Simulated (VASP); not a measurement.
# Sn4H (Pm-3m) in VASP: relaxation of cell and atoms with PBE

Aim: the relaxation of cell and atoms of Sn4H with PBE.

Program: VASP 6.6.1. These are calculated values, not measurements. Logs are shortened: lines on timing, memory, paths and dates and some standing lists are left out, and cuts for length are marked.

## (1) The cell of the first run

The structure is cubic, space group Pm-3m (No. 221). Conventional cell: a = 5.072 Å, b = 5.072 Å, c = 5.072 Å, α = 90.00°, β = 90.00°, γ = 90.00°. Sn (site symmetry 4/mmm) has 2 H at 2.54 Å within 3.3 Å. Within 4.7 Å of Sn (site symmetry m-3m) lie 12 Sn at 3.59 Å and 8 H at 4.39 Å. Within 3.3 Å of H (site symmetry m-3m) lie 6 Sn at 2.54 Å.

The cell was generated, and may not be a known phase.

## (2) Relaxation of cell and atoms, PBE

File INCAR:

```
PREC = Accurate
ENCUT = 500
EDIFF = 1E-7
ISMEAR = 0
SIGMA = 0.2
LREAL = False
LASPH = True
NELM = 120
ALGO = Normal
ISIF = 3
LWAVE = False
LCHARG = False
GGA = PE
IBRION = 2
NSW = 36
EDIFFG = -0.08
GGA_COMPAT = False
NELMIN = 4
```

File KPOINTS:

```
regular mesh
0
Gamma
  3 3 3
```

File POSCAR:

```
Sn4H
1.0
    5.0720756600      0.0000000000      0.0000000000
    0.0000000000      5.0720756600      0.0000000000
    0.0000000000      0.0000000000      5.0720756600
Sn H
4 1
Direct
    0.5000000000      0.0000000000      0.0000000000
    0.0000000000      0.5000000000      0.0000000000
    0.0000000000      0.0000000000      0.5000000000
    0.5000000000      0.5000000000      0.5000000000
    0.0000000000      0.0000000000      0.0000000000
```

Potentials or basis: VASP PAW PBE potentials, release 64 (Sn_d, H).

Started as:

```
cat potpaw_PBE.64/Sn_d/POTCAR potpaw_PBE.64/H/POTCAR > POTCAR
mpirun -np 1 vasp_std > vasp.out
```

OUTCAR:

```text
PREC = Accurate
   ENCUT = 500
   EDIFF = 1E-7
   ISMEAR = 0
   LREAL = False
   LASPH = True
   NELM = 120
   ISIF = 3
   GGA = PE
   IBRION = 2
   NSW = 36
   EDIFFG = -0.08
   NELMIN = 4

 ion  position               nearest neighbor table
   1  0.500  0.000  0.000-   2 3.59   3 3.59   4 3.59   3 3.59   4 3.59   2 3.59   4 3.59   4 3.59
                             2 3.59   3 3.59   3 3.59   2 3.59
   2  0.000  0.500  0.000-   1 3.59   3 3.59   4 3.59   3 3.59   4 3.59   1 3.59   3 3.59   3 3.59
                             1 3.59   4 3.59   4 3.59   1 3.59
   3  0.000  0.000  0.500-   1 3.59   2 3.59   4 3.59   1 3.59   2 3.59   2 3.59   4 3.59   2 3.59
                             1 3.59   4 3.59   1 3.59   4 3.59
   4  0.500  0.500  0.500-   1 3.59   2 3.59   3 3.59   1 3.59   2 3.59   1 3.59   3 3.59   1 3.59
                             2 3.59   3 3.59   2 3.59   3 3.59
   5  0.000  0.000  0.000-

  LATTYP: Found a simple cubic cell.
 ALAT       =     5.0720756600

  Lattice vectors:

 A1 = (   5.0720756600,   0.0000000000,   0.0000000000)
 A2 = (   0.0000000000,   5.0720756600,   0.0000000000)
 A3 = (   0.0000000000,   0.0000000000,   5.0720756600)

Analysis of symmetry for initial positions (statically):
=====================================================================
 Subroutine PRICEL returns:
 Original cell was already a primitive cell.

 Routine SETGRP: Setting up the symmetry group for a
 simple cubic supercell.

 Subroutine GETGRP returns: Found 48 space group operations
 (whereof 48 operations were pure point group operations)
 out of a pool of 48 trial point group operations.

The static configuration has the point symmetry O_h .

Analysis of symmetry for dynamics (positions and initial velocities):
=====================================================================
 Subroutine PRICEL returns:
 Original cell was already a primitive cell.

 Routine SETGRP: Setting up the symmetry group for a
 simple cubic supercell.

 Subroutine GETGRP returns: Found 48 space group operations
 (whereof 48 operations were pure point group operations)
 out of a pool of 48 trial point group operations.

The dynamic configuration has the point symmetry O_h .

 Subroutine INISYM returns: Found 48 space group operations
 (whereof 48 operations are pure point group operations),
 and found     1 'primitive' translations

----------------------------------------------------------------------------------------

                                     Primitive cell

  volume of cell :     130.4840

  direct lattice vectors                    reciprocal lattice vectors
     5.072075660  0.000000000  0.000000000     0.197157942  0.000000000  0.000000000
     0.000000000  5.072075660  0.000000000     0.000000000  0.197157942  0.000000000
     0.000000000  0.000000000  5.072075660     0.000000000  0.000000000  0.197157942

  length of vectors
[... 57 lines left out ...]
 SYSTEM =  unknown system
   PREC   = accura    normal or accurate (medium, high low for compatibility)
   ISTART =      0    job   : 0-new  1-cont  2-samecut
   ICHARG =      2    charge: 1-file 2-atom 10-const
   ISPIN  =      1    spin polarized calculation?
   LNONCOLLINEAR =      F non collinear calculations
   LSORBIT =      F    spin-orbit coupling
   LASPH  =      T    aspherical Exc in radial PAW
   ENCUT  =  500.0 eV  36.75 Ry    6.06 a.u.   9.25  9.25  9.25*2*pi/ulx,y,z
   NELM   =    120;   NELMIN=  4; NELMDL= -5     # of ELM steps
   EDIFF  = 0.1E-06   stopping-criterion for ELM
   LREAL  =      F    real-space projection
   EDIFFG = -.8E-01   stopping-criterion for IOM
   NSW    =     36    number of steps for IOM
   IBRION =      2    ionic relax: 0-MD 1-quasi-New 2-CG
   NFREE  =      1    steps in history (QN), initial steepest desc. (CG)
   ISIF   =      3    stress and relaxation
   ISYM   =      2    0-nonsym 1-usesym 2-fastsym
   POTIM  = 0.5000    time-step for ionic-motion
   TEBEG  =    0.0;   TEEND  =   0.0 temperature during run
   PSTRESS=    0.0 pullay stress
   NELECT =      57.0000    total number of electrons
   NUPDOWN=      -1.0000    fix difference up-down
   EMIN   =  10.00;   EMAX   =-10.00  energy-range for DOS
   EFERMI =   0.00;   METHOD = LEGACY
   ISMEAR =     0;   SIGMA  =   0.20  broadening in eV -4-tet -1-fermi 0-gaus
   EFERMI_NEDOS =   21; number of points for ismear=-14 and -15
   IALGO  =     38    algorithm
   IMIX   =      4    mixing-type and parameters
     AMIX     =   0.40;   BMIX     =  1.00
     AMIX_MAG =   1.60;   BMIX_MAG =  1.00
  volume/ion in A,a.u.               =      26.10       176.11
  Fermi-wavevector in a.u.,A,eV,Ry     =   1.242169  2.347359 20.993573  1.542984
  Thomas-Fermi vector in A             =   2.376535
   LORBIT       =      0    0 simple, 1 ext, 2 COOP (PROOUT), +10 PAW based schemes
   GGA     = PE    functional components
   LHFCALC =     F    Hartree Fock is set to
   AEXX    =    0.0000 exact exchange contribution
   IVDW    =     0    specifies the selected vdW correction
   LEPSILON=     F    determine dielectric tensor
   LRPA    =     F    only Hartree local field effects (RPA)
 conjugate gradient relaxation of ions
 non-spin polarized calculation
 Gauss-broadening in eV      SIGMA  =   0.20
  energy-cutoff  :      500.00
  volume of cell :      130.48
 maximum number of plane-waves:      3346
 NGX is ok and might be reduce to    40

--------------------------------------- Ionic step        1  -------------------------------------------

 number of electron      57.0000060 magnetization

 Free energy of the ion-electron system (eV)
  ---------------------------------------------------
  ext. energy  EPLUGINS =         0.00000000
  ---------------------------------------------------
  free energy    TOTEN  =       -17.29174322 eV

  energy without entropy =      -17.20365093  energy(sigma->0) =      -17.24769707

 E-fermi :   6.4646     XC(G=0):  -9.6739

 val. band max:        6.4350910086   @ k =   0.3333   0.0000   0.0000
 cond. band min:       6.5740896957   @ k =   0.3333   0.3333   0.0000
 fundamental gap:      0.1389986871
 Fermi energy:         6.4645671444

 k-point     1 :       0.0000    0.0000    0.0000
  band No.  band energies     occupation
      1     -15.3574      2.00000
      2     -15.3574      2.00000
      3     -15.3574      2.00000
      4     -15.3530      2.00000
      5     -15.3027      2.00000
      6     -15.3027      2.00000
[... 214 lines left out ...]
--------------------------------------- Ionic step        3  -------------------------------------------

 number of electron      56.9999992 magnetization

 Free energy of the ion-electron system (eV)
  ---------------------------------------------------
  ext. energy  EPLUGINS =         0.00000000
  ---------------------------------------------------
  free energy    TOTEN  =       -17.51523938 eV

  energy without entropy =      -17.42226352  energy(sigma->0) =      -17.46875145

 E-fermi :   7.8076     XC(G=0): -10.2430

 val. band max:        7.1528518125   @ k =   0.3333   0.0000   0.0000
 cond. band min:       7.8526199447   @ k =   0.3333   0.3333   0.0000
 fundamental gap:      0.6997681322
 Fermi energy:         7.8076402163

 k-point     1 :       0.0000    0.0000    0.0000
  band No.  band energies     occupation
      1     -14.0514      2.00000
      2     -14.0514      2.00000
      3     -14.0514      2.00000
      4     -14.0499      2.00000
      5     -13.9750      2.00000
      6     -13.9750      2.00000
[... 169 lines left out ...]
  FREE ENERGIE OF THE ION-ELECTRON SYSTEM (eV)
  ---------------------------------------------------
  free  energy   TOTEN  =       -17.5152393805 eV

  energy  without entropy=      -17.4222635232  energy(sigma->0) =      -17.46875145

 reached required accuracy - stopping structural energy minimisation
```

OSZICAR:

```text
N       E                     dE             d eps       ncg     rms          rms(c)
DAV:   1     0.542277111204E+03    0.54228E+03   -0.28154E+04   272   0.236E+03
DAV:   2     0.530876323528E+02   -0.48919E+03   -0.48469E+03   272   0.578E+02
DAV:   3    -0.141628160129E+02   -0.67250E+02   -0.66716E+02   318   0.195E+02
[... 36 lines left out ...]
DAV:   8    -0.175152403455E+02   -0.11419E-06   -0.27389E-06   306   0.128E-02    0.166E-03
DAV:   9    -0.175152397917E+02    0.55379E-06   -0.27053E-07   212   0.305E-03    0.841E-04
DAV:  10    -0.175152395305E+02    0.26123E-06   -0.19838E-08   142   0.102E-03    0.361E-04
DAV:  11    -0.175152393493E+02    0.18113E-06   -0.12004E-08   142   0.937E-04    0.389E-05
DAV:  12    -0.175152393805E+02   -0.31139E-07   -0.31914E-09   142   0.530E-04
   3 F= -.17515239E+02 E0= -.17468751E+02  d E =-.223496E+00
```

CONTCAR:

```text
Sn4H
   1.00000000000000
     4.8645675378220492   -0.0000000000000000    0.0000000000000000
    -0.0000000000000000    4.8645675378220492   -0.0000000000000000
    -0.0000000000000000    0.0000000000000000    4.8645675378220492
  Sn              H
     4     1
Direct
     0.5000000000000000    0.0000000000000000    0.0000000000000000
     0.0000000000000000    0.5000000000000000    0.0000000000000000
     0.0000000000000000    0.0000000000000000    0.5000000000000000
     0.5000000000000000    0.5000000000000000    0.5000000000000000
     0.0000000000000000    0.0000000000000000    0.0000000000000000

  0.00000000E+00  0.00000000E+00  0.00000000E+00
  0.00000000E+00  0.00000000E+00  0.00000000E+00
  0.00000000E+00  0.00000000E+00  0.00000000E+00
  0.00000000E+00  0.00000000E+00  0.00000000E+00
  0.00000000E+00  0.00000000E+00  0.00000000E+00
```

Run time: 2 min. Hardware: 1 thread of Intel Xeon 8481C, shared host; peak memory 0.24 GiB.

What came out:

- Free energy: -17.5152 eV
- Relaxed volume: 23.02 Å³/atom
- Relaxed cell: a = 4.865 Å, b = 4.865 Å, c = 4.865 Å, α = 90.00°, β = 90.00°, γ = 90.00°
- Space group after relaxing (to 0.1 Å): Pm-3m (No. 221)
- Energy gained by relaxing: 44.7 meV/atom
- Ionic steps: 3
- Pressure after relaxing: 0.0 GPa
- Band gap on the k mesh: zero (an odd number of electrons rules out a gap without spin polarisation)

The path:
```csv
step,energy change (eV),largest force (eV/Å),pressure (GPa),volume (Å³)
1,0.0000,0.0000,-4.03,130.48
2,-0.2102,0.0000,-1.25,118.47
3,-0.2235,0.0000,0.03,115.12
```

Final structure:
```xyz
5
Lattice="4.8646 0.0000 0.0000 0.0000 4.8646 0.0000 0.0000 0.0000 4.8646" Properties=species:S:1:pos:R:3 pbc="T T T"
Sn    2.4323    0.0000    0.0000
Sn    0.0000    2.4323    0.0000
Sn    0.0000    0.0000    2.4323
Sn    2.4323    2.4323    2.4323
H     0.0000    0.0000    0.0000
```

Levels at points of the mesh, in eV from the Fermi level:
```tsv
k point	band 24	band 25	band 26	band 27	band 28	band 29	band 30	band 31	band 32	band 33
(0.00, 0.00, 0.00)	-5.24	-3.72	-3.72	-3.72	-0.67	1.54	1.54	1.54	1.76	1.76
```

Caveat: the k points lie up to 0.43 Å⁻¹ apart in the final cell, too coarse for converged energies and pressures of a metal; spin-orbit coupling is left out, which moves the levels of the heavy elements.

The gap in the log of VASP goes by the Fermi energy; the results here count the filled bands.